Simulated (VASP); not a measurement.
A run of VASP 6.6.1 is set up as follows.

File INCAR:

```
SYSTEM = WSe2
  PREC = Accurate
  ENCUT = 520
  EDIFF = 1E-6
  ISMEAR = 0
  SIGMA = 0.05
  LREAL = .FALSE.
  LASPH = .TRUE.
  NELM = 80
  ALGO = Normal
  ISIF = 2
  LWAVE = .FALSE.
  LCHARG = .TRUE.
  GGA = PS
  IVDW = 12
  LELF = .TRUE.
  LVHAR = .TRUE.
  NBANDS = 20
```

The input KPOINTS:

```
regular mesh
0
G
  12 12 2
  0 0 0
```

File POSCAR:

```
WSe2
1.0
    3.3179375931     -0.1658968796      0.0000000000
   -1.8026397088      2.9563666836      0.0000000000
    0.0000000000      0.0000000000     16.6581424200
W Se
1 2
Direct
    0.0000000000      0.0000000000      0.0000000000
    0.3333333333      0.6666666667      0.0997865200
    0.3333333333      0.6666666667      0.9002134800
```

Potentials or basis: VASP PAW PBE potentials, release 64 (W_sv, Se).

Run with:

```sh
$ cat potpaw_PBE.64/W_sv/POTCAR potpaw_PBE.64/Se/POTCAR > POTCAR
$ mpirun -np 1 vasp_std > vasp.out
```

(1) Predict the largest force.

(2) Predict the band gap on the k mesh.

(3) Predict the dispersion energy per atom.

Answers

(1) 0.731 eV/Å.

(2) 1.49 eV.

(3) -0.281 eV.

Caveat: the cell differs from its parent crystal (strain -0.1000 x Voigt [0, 0, 0, 0, 0, 1]); there is no dipole correction, which matters where the two faces differ; the PAW data sets were made with another functional, which shifts forces and pressure a little; spin-orbit coupling is left out, which moves the levels of the heavy elements.

Time and hardware: the PBEsol+D3(BJ) single point behind this (3 atoms in its input) took 23 min of wall time on one MPI rank of Intel Xeon 8259CL. The host was shared, so the time is rough.
